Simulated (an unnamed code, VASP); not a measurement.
**One calculation of AlAu2, two programs**

```xyz
3
Lattice="-1.6358 1.6358 4.5596 1.6358 -1.6358 4.5596 1.6358 1.6358 -4.5596" Properties=species:S:1:pos:R:3 pbc="T T T"
Al    0.0000    0.0000    0.0000
Au    0.0000    0.0000    5.9917
Au    0.0000    0.0000    3.1275
```

Alike in both runs: task single point; functional LDA; k mesh 16 × 16 × 16; occupations gaussian, width 0.15 eV; no spin polarisation.

|  | VASP | unnamed code |
| --- | --- | --- |
| version | VASP 6.6.1 | unnamed code |
| potentials or method | VASP PAW LDA potentials, release 64 (Al, Au) | scalar-relativistic, plane waves, PAW |
| plane-wave cutoff (eV) | 520 | 420 |
| valence electrons in the cell | 25 | 41 |

```csv
,VASP,unnamed code,unnamed code less VASP
gap on the k mesh at the Fermi level (eV),none,none,-
pressure (GPa),-5.2,-5.5,-0.31
"traceless stress, the component that is largest in VASP (GPa)",-3.82,-3.90,-0.079
rms of the force components (eV/Å),0.199,0.205,+0.0058
```

LDA's correlation is that of Perdew and Zunger in VASP and of Perdew and Wang (1992) in the unnamed code. Atom by atom the forces differ by 0.006 eV/Å (rms over components). A gap of «none» marks a metal or a gap that the smearing closes. VASP's potentials hold 25 valence electrons a cell and the unnamed code's 41, so a difference there can come from the potentials and not from the codes.

Spin-orbit coupling is off throughout.

Time and hardware:

|  | VASP | unnamed code |
| --- | --- | --- |
| wall time | not given | 14 s |
| run on | 1 core | 2 threads |
| processor | Intel Xeon 6975P-C (Granite Rapids) | Arm Neoverse V1 |
| launch command | `mpirun -np 1 vasp_std > vasp.out` | `dft run input.yaml --threads 2 --pin off --max-ram 4096MiB --backend cpu --events-out ev --progress --plain --runs-dir out` |

Each time is that of a single run on a host shared with other jobs, which can slow it. A time includes anything else that the run computed. The unnamed code was a development build.
